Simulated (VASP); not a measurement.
# Cr (Im-3m) in VASP: further runs, part 2 of 2

VASP 6.6.1. The steps go on from the part before.

### 4 Relaxation of cell and atoms, PBE

This run uses another cell than the first one, of 11.99 Å³/atom, 1.036 times its volume.

The input, INCAR:

```
  PREC = Accurate
  ENCUT = 500
  EDIFF = 1E-7
  ISMEAR = 0
  SIGMA = 0.1
  LREAL = False
  LASPH = True
  NELM = 120
  ALGO = Normal
  ISIF = 3
  LWAVE = False
  LCHARG = False
  GGA = PE
  IBRION = 2
  NSW = 100
  EDIFFG = -0.05
  GGA_COMPAT = False
  NELMIN = 4
```

The input, KPOINTS:

```
Automatic mesh
0
Gamma
  10 10 10
```

The input, POSCAR:

```
Cr
1.0
   -1.4419500000      1.4419500000      1.4419500000
    1.4419500000     -1.4419500000      1.4419500000
    1.4419500000      1.4419500000     -1.4419500000
Cr
1
Direct
    0.0000000000      0.0000000000      0.0000000000
```

Potentials or basis: VASP PAW PBE potentials, release 64 (Cr_pv).

Launch:

```console
> cat potpaw_PBE.64/Cr_pv/POTCAR > POTCAR
> mpirun -np 1 vasp_std > vasp.out
```

OUTCAR:

```text
PREC = Accurate
   ENCUT = 500
   EDIFF = 1E-7
   ISMEAR = 0
   LREAL = False
   LASPH = True
   NELM = 120
   ISIF = 3
   GGA = PE
   IBRION = 2
   NSW = 100
   EDIFFG = -0.05
   NELMIN = 4

 ion  position               nearest neighbor table
   1  0.000  0.000  0.000-

  LATTYP: Found a body centered cubic cell.
 ALAT       =     2.8839000000

  Lattice vectors:

 A1 = (  -1.4419500000,   1.4419500000,   1.4419500000)
 A2 = (   1.4419500000,  -1.4419500000,   1.4419500000)
 A3 = (   1.4419500000,   1.4419500000,  -1.4419500000)

Analysis of symmetry for initial positions (statically):
=====================================================================
 Subroutine PRICEL returns:
[... 247 lines left out ...]

  energy without entropy =       -9.50449600  energy(sigma->0) =       -9.50686211

 E-fermi :  11.0018     XC(G=0): -13.6757

 val. band max:       10.9451914563   @ k =   0.1000   0.1000   0.0000
 cond. band min:      11.0121835845   @ k =   0.4000   0.0000   0.0000
 fundamental gap:      0.0669921282
 Fermi energy:        11.0018031224

 k-point     1 :       0.0000    0.0000    0.0000
  band No.  band energies     occupation
      1     -31.7846      2.00000
      2     -31.7846      2.00000
      3     -31.7846      2.00000
      4       3.1122      2.00000
      5      10.0385      2.00000
      6      10.0385      2.00000
      7      10.0385      2.00000
      8      12.0896      0.00000
      9      12.0896      0.00000
     10      18.0387      0.00000
[... 287 lines left out ...]
 k-point    24 :      -0.3000    0.3000    0.1000
  band No.  band energies     occupation
      1     -32.3788      2.00000
      2     -32.0054      2.00000
      3     -31.8550      2.00000
      4       6.3498      2.00000
      5       9.2929      2.00000
      6       9.5838      2.00000
      7      11.3749      0.00000
      8      12.2070      0.00000
      9      12.7409      0.00000
     10      18.0377      0.00000

 [... further k-points ...]
[... 5 lines left out ...]
  --------------------------------------------------------------------------------------
  -------------------------------------------------------------------------------------
  Total       -0.0121353     -0.0121353     -0.0121353      0.0000000      0.0000000      0.0000000
  in kB       -1.6828271     -1.6828271     -1.6828271      0.0000000      0.0000000      0.0000000
  external PRESSURE =      -1.6828271 kB  Pullay stress =       0.0000000 kB
[... 16 lines left out ...]
  FREE ENERGIE OF THE ION-ELECTRON SYSTEM (eV)
  ---------------------------------------------------
  free  energy   TOTEN  =        -9.5092282210 eV

  energy  without entropy=       -9.5044960027  energy(sigma->0) =       -9.50686211

 reached required accuracy - stopping structural energy minimisation
```

CONTCAR:

```text
Cr
   1.00000000000000
    -1.4241450312818380    1.4241450312818380    1.4241450312818380
     1.4241450312818380   -1.4241450312818380    1.4241450312818380
     1.4241450312818380    1.4241450312818380   -1.4241450312818380
  Cr
     1
Direct
     0.0000000000000000    0.0000000000000000    0.0000000000000000

  0.00000000E+00  0.00000000E+00  0.00000000E+00
```

Run time: 9.6 s. Hardware: 1 thread of Intel Xeon 6975P-C, shared host; peak memory 0.12 GiB.

What came out:

```
Free energy                            : -9.5092 eV
Relaxed volume                         : 11.55 Å³/atom
Relaxed cell                           : a = 2.467 Å, b = 2.467 Å, c = 2.467 Å, α = 109.47°, β = 109.47°, γ = 109.47°
Space group after relaxing (to 0.05 Å) : Im-3m (No. 229)
Energy gained by relaxing              : 13.1 meV/atom
Ionic steps                            : 3
Pressure after relaxing                : -0.2 GPa
Band gap on the k mesh                 : zero (band 6 reaches 13.39 eV, above the bottom of band 7 at 10.04 eV)
```

The path:
```csv
step,energy change (eV),largest force (eV/Å),pressure (GPa),volume (Å³)
1,0.0000,0.0000,-9.13,11.99
2,0.0253,0.0000,18.54,10.84
3,-0.0131,0.0000,-0.17,11.55
```

Final structure:
```cif
data_structure
_symmetry_space_group_name_H-M 'P 1'
_symmetry_Int_Tables_number 1
_cell_length_a 2.4667
_cell_length_b 2.4667
_cell_length_c 2.4667
_cell_angle_alpha 109.471
_cell_angle_beta 109.471
_cell_angle_gamma 109.471
_cell_volume 11.55
loop_
_atom_site_label
_atom_site_type_symbol
_atom_site_fract_x
_atom_site_fract_y
_atom_site_fract_z
_atom_site_occupancy
Cr1 Cr 0.00000 0.00000 0.00000 1
```

Levels at points of the mesh, in eV from the Fermi level:
```csv
k point,band 2,band 3,band 4,band 5,band 6,band 7,band 8,band 9,band 10
"(0.00, 0.00, 0.00)",-42.79,-42.79,-7.89,-0.96,-0.96,-0.96,1.09,1.09,7.04
"(0.50, 0.00, 0.00)",-43.07,-42.79,-4.47,-2.51,1.08,1.09,1.43,2.78,7.03
"(0.50, 0.50, 0.50)",-43.41,-43.41,-4.35,-4.35,2.38,2.38,2.38,7.03,10.57
```

Caveat: the run has no spin polarisation.

### 5 Single point, PBE

The input, INCAR:

```
SYSTEM = Cr
ALGO     = Normal         ! electronic algorithm
EDIFF    = 1E-6           ! SCF threshold, eV
ENCUT    = 600            ! plane-wave cutoff, eV
GGA      = PE             ! functional
GGA_COMPAT= .False.      
ISIF     = 2              ! what is computed and relaxed
ISMEAR   = 0              ! smearing method
LASPH    = .True.         ! aspherical terms in the spheres
LCHARG   = .True.         ! write CHGCAR
LELF     = .True.         ! ELF
LREAL    = .False.        ! projectors in reciprocal space
LVHAR    = .True.       
LWAVE    = .False.        ! write WAVECAR
NBANDS   = 13             ! bands
NELM     = 120            ! most SCF steps
PREC     = Accurate       ! precision mode
SIGMA    = 0.1            ! smearing width, eV
```

The input, KPOINTS:

```
k-points
0
Gamma
  20 20 20
  0 0 0
```

The input, POSCAR:

```
Cr
1.0
   -1.4239150041      1.4239150041      1.4239150041
    1.4239150041     -1.4239150041      1.4239150041
    1.4239150041      1.4239150041     -1.4239150041
Cr
1
Direct
    0.0000000000      0.0000000000      0.0000000000
```

Potentials or basis: VASP PAW PBE potentials, release 64 (Cr_sv).

Launch:

```console
> cat potpaw_PBE.64/Cr_sv/POTCAR > POTCAR
> mpirun -np 1 vasp_std > vasp.out
```

Run time: 47 s. Hardware: 1 thread of AMD EPYC 7R43 (Zen 3), shared host; peak memory 0.11 GiB.

Results (log left out):

```
Free energy            : -9.6098 eV
Pressure               : -3.1 GPa
Band gap on the k mesh : zero (band 7 reaches 16.47 eV, above the bottom of band 8 at 13.10 eV)
```

Levels at points of the mesh, in eV from the Fermi level:
| k point | band 5 | band 6 | band 7 | band 8 | band 9 | band 10 |
| --- | --- | --- | --- | --- | --- | --- |
| (0.00, 0.00, 0.00) | -7.92 | -0.93 | -0.93 | -0.93 | 1.14 | 1.14 |
| (0.50, 0.00, 0.00) | -4.47 | -2.48 | 1.04 | 1.14 | 1.48 | 2.84 |
| (0.50, 0.50, 0.50) | -4.35 | -4.35 | 2.45 | 2.45 | 2.45 | 10.55 |

Caveat: the run has no spin polarisation. Spin polarisation is off, so any magnetic state and its effect on volume and gap are missing.

### 6 Summary

```csv
task,potentials or basis,cell,k mesh,cutoff (eV),second run,gap on the mesh (eV),pressure (GPa),relaxed volume (Å³/atom)
relaxation of cell and atoms,"VASP PAW PBE potentials, release 64 (Cr_pv)","relaxed from a = 2.468 Å, angles 109.5°, 1 atom",20 × 20 × 20,600,-,none,0.0,11.52
relaxation of cell and atoms,"VASP PAW PBE potentials, release 64 (Cr_pv)","relaxed from a = 2.498 Å, angles 109.5°, 1 atom",10 × 10 × 10,500,-,none,-0.2,11.55
single point,"VASP PAW PBE potentials, release 64 (Cr_sv)","a = 2.466 Å, angles 109.5°, 1 atom",20 × 20 × 20,600,valence_matched,none,-3.1,-
```

Alike in all rows: level PBE; no spin polarisation; smearing gaussian 0.1 eV.

Caveats: the run has no spin polarisation.

Absolute energies hang on the potentials; compare differences alone.
